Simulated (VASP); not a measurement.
# SrTiO3 (Pm-3m) in VASP: relaxation of cell and atoms with r2SCAN

Aim: the relaxation of cell and atoms of SrTiO3 with r2SCAN.

Program: VASP 6.6.1. These are calculated values, not measurements. Logs are shortened: lines on timing, memory, paths and dates and some standing lists are left out, and cuts for length are marked.

## 1. The cell of the first run

It takes space group Pm-3m (No. 221, cubic). The conventional cell has a = 3.913 Å, b = 3.913 Å, c = 3.913 Å, α = 90.00°, β = 90.00°, γ = 90.00°. Within 3.6 Å of Sr (site symmetry m-3m) lie 12 O at 2.77 Å and 8 Ti at 3.39 Å. Within 2.6 Å of Ti (site symmetry m-3m) lie 6 O at 1.96 Å. O (site symmetry 4/mmm) has 2 Ti at 1.96 Å within 2.6 Å.

## 2. Relaxation of cell and atoms, r2SCAN

Input file POSCAR:

```
SrTiO3
1.0
    3.9127013100      0.0000000000      0.0000000000
    0.0000000000      3.9127013100      0.0000000000
    0.0000000000      0.0000000000      3.9127013100
Sr Ti O
1 1 3
Direct
    0.0000000000      0.0000000000      0.0000000000
    0.5000000000      0.5000000000      0.5000000000
    0.5000000000      0.0000000000      0.5000000000
    0.5000000000      0.5000000000      0.0000000000
    0.0000000000      0.5000000000      0.5000000000
```

Input file INCAR.step1:

```
SYSTEM = SrTiO3
PREC     = Accurate       ! precision mode
ENCUT    = 600            ! plane-wave cutoff, eV
ISMEAR   = 0              ! smearing method
SIGMA    = 0.02           ! smearing width, eV
LREAL    = .False.        ! projectors in reciprocal space
LASPH    = .True.         ! aspherical terms in the spheres
NELM     = 60             ! most SCF steps
GGA      = PE             ! functional
ALGO     = Normal         ! electronic algorithm
EDIFF    = 1E-4           ! SCF threshold, eV
LWAVE    = .True.         ! write WAVECAR
LCHARG   = .False.        ! write CHGCAR
```

Input file INCAR.step2:

```
SYSTEM = SrTiO3
PREC     = Accurate       ! precision mode
ENCUT    = 600            ! plane-wave cutoff, eV
EDIFF    = 1E-6           ! SCF threshold, eV
ISMEAR   = 0              ! smearing method
SIGMA    = 0.02           ! smearing width, eV
LREAL    = .False.        ! projectors in reciprocal space
LASPH    = .True.         ! aspherical terms in the spheres
NELM     = 60             ! most SCF steps
ALGO     = Normal         ! electronic algorithm
ISIF     = 3              ! what is computed and relaxed
LWAVE    = .False.        ! write WAVECAR
LCHARG   = .False.        ! write CHGCAR
METAGGA  = R2SCAN         ! meta-GGA
LMIXTAU  = .True.       
IBRION   = 2              ! ionic algorithm
NSW      = 100            ! ionic steps
EDIFFG   = -0.005         ! ionic threshold
ISTART   = 1
```

Input file KPOINTS:

```
Automatic mesh
0
Gamma
  8 8 8
  0 0 0
```

Potentials or basis: VASP PAW PBE potentials, release 64 (Sr_sv, Ti_sv, O).

Launch:

```console
$ cat potpaw_PBE.64/Sr_sv/POTCAR potpaw_PBE.64/Ti_sv/POTCAR potpaw_PBE.64/O/POTCAR > POTCAR
$ cp INCAR.step1 INCAR
$ mpirun -np 1 vasp_std > vasp.out
$ cp INCAR.step2 INCAR
$ mpirun -np 1 vasp_std > vasp.out
```

OUTCAR:

```text
SYSTEM = SrTiO3
   PREC = Accurate
   ENCUT = 600
   EDIFF = 1E-6
   ISMEAR = 0
   LREAL = .False.
   LASPH = .True.
   NELM = 60
   ISIF = 3
   METAGGA = R2SCAN
   IBRION = 2
   NSW = 100
   EDIFFG = -0.005
   ISTART = 1

 ion  position               nearest neighbor table
   1  0.000  0.000  0.000-   3 2.77   4 2.77   5 2.77   3 2.77   5 2.77   4 2.77   5 2.77   5 2.77
                             3 2.77   4 2.77   3 2.77   4 2.77   2 3.39   2 3.39   2 3.39   2 3.39
   2  0.500  0.500  0.500-   3 1.96   4 1.96   5 1.96   4 1.96   3 1.96   5 1.96   1 3.39   1 3.39
                             1 3.39   1 3.39   1 3.39   1 3.39   1 3.39   1 3.39
   3  0.500  0.000  0.500-   2 1.96   2 1.96   1 2.77   1 2.77   1 2.77   1 2.77
   4  0.500  0.500  0.000-   2 1.96   2 1.96   1 2.77   1 2.77   1 2.77   1 2.77
   5  0.000  0.500  0.500-   2 1.96   2 1.96   1 2.77   1 2.77   1 2.77   1 2.77

  LATTYP: Found a simple cubic cell.
 ALAT       =     3.9127013100

  Lattice vectors:

 A1 = (   3.9127013100,   0.0000000000,   0.0000000000)
 A2 = (   0.0000000000,   3.9127013100,   0.0000000000)
 A3 = (   0.0000000000,   0.0000000000,   3.9127013100)

Analysis of symmetry for initial positions (statically):
=====================================================================
 Subroutine PRICEL returns:
 Original cell was already a primitive cell.

 Routine SETGRP: Setting up the symmetry group for a
 simple cubic supercell.

 Subroutine GETGRP returns: Found 48 space group operations
 (whereof 48 operations were pure point group operations)
 out of a pool of 48 trial point group operations.

The static configuration has the point symmetry O_h .

Analysis of symmetry for dynamics (positions and initial velocities):
=====================================================================
 Subroutine PRICEL returns:
 Original cell was already a primitive cell.

 Routine SETGRP: Setting up the symmetry group for a
 simple cubic supercell.

 Subroutine GETGRP returns: Found 48 space group operations
 (whereof 48 operations were pure point group operations)
 out of a pool of 48 trial point group operations.

The dynamic configuration has the point symmetry O_h .

 Subroutine INISYM returns: Found 48 space group operations
 (whereof 48 operations are pure point group operations),
 and found     1 'primitive' translations

----------------------------------------------------------------------------------------

                                     Primitive cell

  volume of cell :      59.9005

  direct lattice vectors                    reciprocal lattice vectors
     3.912701310  0.000000000  0.000000000     0.255577904  0.000000000  0.000000000
     0.000000000  3.912701310  0.000000000     0.000000000  0.255577904  0.000000000
     0.000000000  0.000000000  3.912701310     0.000000000  0.000000000  0.255577904

  length of vectors
     3.912701310  3.912701310  3.912701310     0.255577904  0.255577904  0.255577904

  position of ions in fractional coordinates (direct lattice)
     0.000000000  0.000000000  0.000000000
     0.500000000  0.500000000  0.500000000
     0.500000000  0.000000000  0.500000000
     0.500000000  0.500000000  0.000000000
     0.000000000  0.500000000  0.500000000

  ion indices of the primitive-cell ions
   primitive index   ion index
                 1           1
                 2           2
                 3           3
                 4           4
                 5           5

----------------------------------------------------------------------------------------

 KPOINTS: Automatic mesh

Automatic generation of k-mesh.
 Grid dimensions read from file:
 generate k-points for:    8    8    8

 Generating k-lattice:

  Cartesian coordinates                     Fractional coordinates (reciprocal lattice)
     0.031947238  0.000000000  0.000000000     0.125000000  0.000000000  0.000000000
     0.000000000  0.031947238  0.000000000     0.000000000  0.125000000  0.000000000
     0.000000000  0.000000000  0.031947238     0.000000000  0.000000000  0.125000000

  Length of vectors
     0.031947238  0.031947238  0.031947238

  Shift w.r.t. Gamma in fractional coordinates (k-lattice)
     0.000000000  0.000000000  0.000000000

 Subroutine IBZKPT returns following result:
 ===========================================

 Found     35 irreducible k-points:

 Following reciprocal coordinates:
            Coordinates               Weight
  0.000000  0.000000  0.000000      1.000000
  0.125000  0.000000  0.000000      6.000000
  0.250000  0.000000  0.000000      6.000000
  0.375000  0.000000  0.000000      6.000000
  0.500000  0.000000  0.000000      3.000000
  0.125000  0.125000  0.000000     12.000000
[... 16 lines left out ...]
  0.375000  0.375000  0.125000     24.000000
  0.500000  0.375000  0.125000     24.000000
 [... further k-points ...]
   k-points           NKPTS =     35   k-points in BZ     NKDIM =     35   number of bands    NBANDS=     24
   number of dos      NEDOS =    301   number of ions     NIONS =      5
   total plane-waves  NPLWV =  32768
   dimension x,y,z NGX =    32 NGY =   32 NGZ =   32
   dimension x,y,z NGXF=    64 NGYF=   64 NGZF=   64
   ions per type =               1   1   3
   NGX,Y,Z   is equivalent  to a cutoff of  13.60, 13.60, 13.60 a.u.
   NGXF,Y,Z  is equivalent  to a cutoff of  27.19, 27.19, 27.19 a.u.
 SYSTEM =  SrTiO3
   PREC   = accura    normal or accurate (medium, high low for compatibility)
   ISTART =      1    job   : 0-new  1-cont  2-samecut
   ICHARG =      0    charge: 1-file 2-atom 10-const
   ISPIN  =      1    spin polarized calculation?
   LNONCOLLINEAR =      F non collinear calculations
   LSORBIT =      F    spin-orbit coupling
   LASPH  =      T    aspherical Exc in radial PAW
   ENCUT  =  600.0 eV  44.10 Ry    6.64 a.u.   7.81  7.81  7.81*2*pi/ulx,y,z
   NELM   =     60;   NELMIN=  2; NELMDL=  0     # of ELM steps
   EDIFF  = 0.1E-05   stopping-criterion for ELM
   LREAL  =      F    real-space projection
   EDIFFG = -.5E-02   stopping-criterion for IOM
   NSW    =    100    number of steps for IOM
   IBRION =      2    ionic relax: 0-MD 1-quasi-New 2-CG
   NFREE  =      1    steps in history (QN), initial steepest desc. (CG)
   ISIF   =      3    stress and relaxation
   ISYM   =      2    0-nonsym 1-usesym 2-fastsym
   POTIM  = 0.5000    time-step for ionic-motion
   TEBEG  =    0.0;   TEEND  =   0.0 temperature during run
   PSTRESS=    0.0 pullay stress
   NELECT =      40.0000    total number of electrons
   NUPDOWN=      -1.0000    fix difference up-down
   EMIN   =  10.00;   EMAX   =-10.00  energy-range for DOS
   EFERMI =   0.00;   METHOD = LEGACY
   ISMEAR =     0;   SIGMA  =   0.02  broadening in eV -4-tet -1-fermi 0-gaus
   EFERMI_NEDOS =   21; number of points for ismear=-14 and -15
   IALGO  =     38    algorithm
   IMIX   =      4    mixing-type and parameters
     AMIX     =   0.40;   BMIX     =  1.00
     AMIX_MAG =   1.60;   BMIX_MAG =  1.00
  volume/ion in A,a.u.               =      11.98        80.85
  Fermi-wavevector in a.u.,A,eV,Ry     =   1.430929  2.704064 27.858721  2.047558
  Thomas-Fermi vector in A             =   2.550721
   LORBIT       =      0    0 simple, 1 ext, 2 COOP (PROOUT), +10 PAW based schemes
   METAGGA = R2SCAN    functional components
   LHFCALC =     F    Hartree Fock is set to
   AEXX    =    0.0000 exact exchange contribution
   IVDW    =     0    specifies the selected vdW correction
   LEPSILON=     F    determine dielectric tensor
   LRPA    =     F    only Hartree local field effects (RPA)
 conjugate gradient relaxation of ions
 non-spin polarized calculation
 Gauss-broadening in eV      SIGMA  =   0.02
  energy-cutoff  :      600.00
  volume of cell :       59.90
 maximum number of plane-waves:      2021
 NGX is ok and might be reduce to    32

--------------------------------------- Ionic step        1  -------------------------------------------

 number of electron      39.9999977 magnetization

 Free energy of the ion-electron system (eV)
  ---------------------------------------------------
  ext. energy  EPLUGINS =         0.00000000
  ---------------------------------------------------
  free energy    TOTEN  =       -63.33916978 eV

  energy without entropy =      -63.33916978  energy(sigma->0) =      -63.33916978

------------------------ aborting loop because EDIFF is reached ----------------------------------------

  FORCE on cell =-STRESS in cart. coord.  units (eV):
  Direction    XX          YY          ZZ          XY          YZ          ZX
  --------------------------------------------------------------------------------------
  -------------------------------------------------------------------------------------
  Total       -0.0254635     -0.0254635     -0.0254635      0.0000000     -0.0000000      0.0000000
  in kB       -0.6810801     -0.6810801     -0.6810801      0.0000000     -0.0000000      0.0000000
  external PRESSURE =      -0.6810801 kB  Pullay stress =       0.0000000 kB
[... 63 lines left out ...]
  energy  without entropy=      -63.3391710196  energy(sigma->0) =      -63.33917102

--------------------------------------- Ionic step        3  -------------------------------------------

 number of electron      39.9999977 magnetization

 Free energy of the ion-electron system (eV)
  ---------------------------------------------------
  ext. energy  EPLUGINS =         0.00000000
  ---------------------------------------------------
  free energy    TOTEN  =       -63.33917656 eV

  energy without entropy =      -63.33917656  energy(sigma->0) =      -63.33917656

 E-fermi :   3.9371     XC(G=0): -11.9018

 val. band max:        3.8016319449   @ k =   0.5000   0.5000   0.5000
 cond. band min:       6.0671099630   @ k =   0.0000   0.0000   0.0000
 fundamental gap:      2.2654780181
 Fermi energy:         3.9370539287

 k-point     1 :       0.0000    0.0000    0.0000
  band No.  band energies     occupation
      1     -54.8956      2.00000
      2     -30.0891      2.00000
      3     -30.0891      2.00000
      4     -30.0891      2.00000
      5     -30.0841      2.00000
      6     -14.5965      2.00000
[... 637 lines left out ...]
     23       8.3467      0.00000
     24       9.8784      0.00000

 [... further k-points ...]

------------------------ aborting loop because EDIFF is reached ----------------------------------------

  FORCE on cell =-STRESS in cart. coord.  units (eV):
  Direction    XX          YY          ZZ          XY          YZ          ZX
  --------------------------------------------------------------------------------------
  -------------------------------------------------------------------------------------
  Total        0.0038336      0.0038336      0.0038336      0.0000000      0.0000000      0.0000000
  in kB        0.1025766      0.1025766      0.1025766      0.0000000      0.0000000      0.0000000
  external PRESSURE =       0.1025766 kB  Pullay stress =       0.0000000 kB
[... 20 lines left out ...]
  FREE ENERGIE OF THE ION-ELECTRON SYSTEM (eV)
  ---------------------------------------------------
  free  energy   TOTEN  =       -63.3391765628 eV

  energy  without entropy=      -63.3391765628  energy(sigma->0) =      -63.33917656

 reached required accuracy - stopping structural energy minimisation
```

Wall time 2.7 min (1 thread of Intel Xeon Platinum 8488C (Sapphire Rapids), shared host); peak memory 0.24 GiB.

What came out:

```
Free energy                           : -63.3392 eV
Relaxed volume                        : 11.98 Å³/atom
Relaxed cell                          : a = 3.912 Å, b = 3.912 Å, c = 3.912 Å, α = 90.00°, β = 90.00°, γ = 90.00°
Space group after relaxing (to 0.1 Å) : Pm-3m (No. 221)
Energy gained by relaxing             : 0.0 meV/atom
Ionic steps                           : 3
Pressure after relaxing               : 0.0 GPa
Band gap on the k mesh                : 2.27 eV (least direct gap 2.65 eV)
```

Final structure:
```
Sr Ti O
1.0
     3.91222    0.00000    0.00000
     0.00000    3.91222    0.00000
     0.00000    0.00000    3.91222
Sr Ti O
1 1 3
Direct
  0.00000 0.00000 0.00000
  0.50000 0.50000 0.50000
  0.50000 0.00000 0.50000
  0.50000 0.50000 0.00000
  0.00000 0.50000 0.50000
```

Levels at points of the mesh, in eV from the valence-band top:
| k point | band 17 | band 18 | band 19 | band 20 | band 21 | band 22 | band 23 | band 24 |
| --- | --- | --- | --- | --- | --- | --- | --- | --- |
| (0.00, 0.00, 0.00) | -1.20 | -0.39 | -0.39 | -0.39 | 2.27 | 2.27 | 2.27 | 4.56 |
| (0.50, 0.00, 0.00) | -2.35 | -1.99 | -0.77 | -0.77 | 2.43 | 4.15 | 4.15 | 4.57 |
| (0.50, 0.50, 0.00) | -1.80 | -1.60 | -1.60 | -0.09 | 4.16 | 4.16 | 4.64 | 5.60 |
| (0.50, 0.50, 0.50) | -3.78 | 0.00 | 0.00 | 0.00 | 4.85 | 4.85 | 4.85 | 7.61 |

Caveat: the PAW data sets were made with another functional, which shifts forces and pressure a little. A k mesh can miss the band edges.
